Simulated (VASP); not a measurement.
Wanted: the native input for a VASP 6.6.1 run.

```yaml
Task: single point
Functional: LDA
Potentials_or_basis: VASP PAW LDA potentials, release 64 (Pt_sv_GW)
Cutoff: 570 eV
k_mesh: 21 × 21 × 10
Occupations: gaussian, width 0.15 eV
Spin: no spin polarisation
Dipole_correction: no
Further_INCAR_settings: ALGO = Normal; EDIFF = 1e-06; NBANDS = 25
```

The structure of Pt lies in POSCAR:

```
Pt
1.0
    2.7872338290      0.0000000000      0.0000000000
   -1.3936169145      2.4138153022      0.0000000000
    0.0000000000      0.0000000000      4.8128176121
Pt
2
Direct
    0.6666666667      0.3333333333      0.7500000000
    0.3333333333      0.6666666667      0.2500000000
```

This isn't the form of Pt at room conditions, which is fcc.

One way to write it, as run:

INCAR

```
  PREC = Accurate
  ENCUT = 570
  EDIFF = 1E-6
  ISMEAR = 0
  SIGMA = 0.15
  LREAL = F
  LASPH = T
  NELM = 120
  ALGO = Normal
  ISIF = 2
  LWAVE = F
  LCHARG = F
  NBANDS = 25
  GGA_COMPAT = F
```

KPOINTS

```
Automatic mesh
0
Gamma
  21 21 10
```

Potentials or basis: VASP PAW LDA potentials, release 64 (Pt_sv_GW).

The run is started by

```bash
$ cat potpaw_LDA.64/Pt_sv_GW/POTCAR > POTCAR
$ mpirun -np 1 vasp_std > vasp.out
```

It gave:

* Pressure: -20.9 GPa
* Band gap on the k mesh: zero (bands 18 and 19 overlap by 1.19 eV)

Caveat: the cell stands under tension; spin-orbit coupling is left out, which moves the levels of the heavy elements.

Wall time 4.7 min on 1 thread of AMD EPYC 7R43 64-Core Processor (Zen 3) (shared host), peak memory 0.29 GiB.
